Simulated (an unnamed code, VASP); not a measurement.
# AuI3: VASP beside the unnamed code

INCAR

```
SYSTEM = AuI3
ALGO = Normal ; EDIFF = 1E-6
ENCUT = 520 ; GGA = PS
ISIF = 2 ; ISMEAR = 0
LASPH = .TRUE. ; LCHARG = .FALSE.
LREAL = .FALSE. ; LWAVE = .FALSE.
NBANDS = 24 ; NELM = 80
PREC = Accurate ; SIGMA = 0.05
```

Contents of KPOINTS:

```
k-points
0
G
  6 6 6
  0 0 0
```

POSCAR

```
AuI3
1.0
    5.6929682935      0.0000000000      0.0000000000
    0.0000000000      5.6929682935      0.0000000000
    0.0000000000      0.0000000000      5.6929682935
Au I
1 3
Direct
    0.0000000000      0.0000000000      0.0000000000
    0.5000000000      0.0000000000      0.0000000000
    0.0000000000      0.0000000000      0.5000000000
    0.0000000000      0.5000000000      0.0000000000
```

Input for the unnamed code:

```yaml
crystal:
  lattice:
    - [5.6929682935, 0.0, 0.0]
    - [0.0, 5.6929682935, 0.0]
    - [0.0, 0.0, 5.6929682935]
  atoms:
    - { symbol: Au, position: [0.0, 0.0, 0.0] }
    - { symbol: I, position: [0.5, 0.0, 0.0] }
    - { symbol: I, position: [0.0, 0.0, 0.5] }
    - { symbol: I, position: [0.0, 0.5, 0.0] }
basis:
  ecutwfc: 420
  ecutrho_ratio: 4
kpoints:
  mp_grid: { grid: [6, 6, 6] }
hamiltonian:
  xc: pbesol
scf:
  occupations: { method: gaussian, width: 0.05 }
output:
  forces: true
  stress: true
  eigenvalues: true
  populations: true
```

Alike in both runs: task single point; functional PBEsol; k mesh 6 × 6 × 6; occupations gaussian, width 0.05 eV; no spin polarisation.

|  | VASP | unnamed code |
| --- | --- | --- |
| version | VASP 6.6.1 | unnamed code |
| potentials or method | VASP PAW PBE potentials, release 64 (Au, I) | scalar-relativistic, plane waves, PAW |
| plane-wave cutoff (eV) | 520 | 420 |
| valence electrons in the cell | 32 | 70 |

|  | VASP | unnamed code | unnamed code less VASP |
| --- | --- | --- | --- |
| gap on the k mesh at the Fermi level (eV) | none | none | - |
| pressure (GPa) | -1.7 | -1.7 | +0.03 |

VASP's potentials were made for PBE, not for PBEsol. A gap of «none» marks a metal or a gap that the smearing closes. VASP's potentials hold 32 valence electrons a cell and the unnamed code's 70, so a difference there can come from the potentials and not from the codes.

Spin-orbit coupling is off throughout.

Run times:

|  | VASP | unnamed code |
| --- | --- | --- |
| wall time | not given | 4.2 s |
| run on | 1 core | 2 threads |
| processor | Intel Xeon 6975P-C (Granite Rapids) | Arm Neoverse V2 |
| launch command | `mpirun -np 1 vasp_std > vasp.out` | `dft run input.yaml --threads 2 --pin off --max-ram 2662MiB --backend cpu --events-out ev --progress --plain --runs-dir out` |

Each run was timed once on a shared host, so it is rough. A run may also have computed things that aren't shown. The unnamed code was a development build. These times show the scale of the cost.
